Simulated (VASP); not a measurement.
Here is a VASP 6.6.1 calculation.

The input POSCAR:

```
GaN
1.0
    2.2601897605      2.2601897605      0.0000000000
   -2.2601897605      2.2601897605      0.0000000000
    0.0000000000      2.2601897605      2.2368121672
Ga N
1 1
Direct
    0.0000000000      0.0000000000      0.0000000000
    0.2500000000      0.7500000000      0.5000000000
```

Contents of INCAR.step1:

```
ALGO = Normal
EDIFF = 1E-5
ENCUT = 1460
GGA = PE
GGA_COMPAT = False
ISMEAR = 0
LASPH = True
LCHARG = False
LREAL = False
LWAVE = True
NBANDS = 16
NELM = 120
PREC = Accurate
SIGMA = 0.01
```

Contents of INCAR.step2:

```
ALGO = Normal
EDIFF = 1E-6
ENCUT = 1460
GGA_COMPAT = False
ISIF = 2
ISMEAR = 0
ISTART = 1
LASPH = True
LCHARG = True
LELF = True
LMIXTAU = True
LREAL = False
LVHAR = True
LWAVE = False
METAGGA = R2SCAN
NBANDS = 16
NELM = 120
PREC = Accurate
SIGMA = 0.01
```

File KPOINTS:

```
k-points
0
Gamma
  10 10 10
```

Potentials or basis: VASP PAW PBE potentials, release 64 (Ga_d, N_h).

Launch:

```sh
$ cat potpaw_PBE.64/Ga_d/POTCAR potpaw_PBE.64/N_h/POTCAR > POTCAR
$ cp INCAR.step1 INCAR
$ mpirun -np 1 vasp_std > vasp.out
$ cp INCAR.step2 INCAR
$ mpirun -np 1 vasp_std > vasp.out
```

(1) What does it give for the band gap on the k mesh?

(2) Predict the pressure.

Answers

(1) 2.10 eV.

(2) 0.1 GPa.

Caveat: the cell differs from its parent crystal (film at in-plane strain +0.005); the PAW data sets were made with another functional, which shifts forces and pressure a little.

Time and hardware: the r2SCAN single point behind this (2 atoms in its input) took 7.4 min (wall time) on one MPI rank of Intel Xeon Platinum 8259CL (Skylake/Cascade Lake). The host was shared with other jobs, which can slow a run.
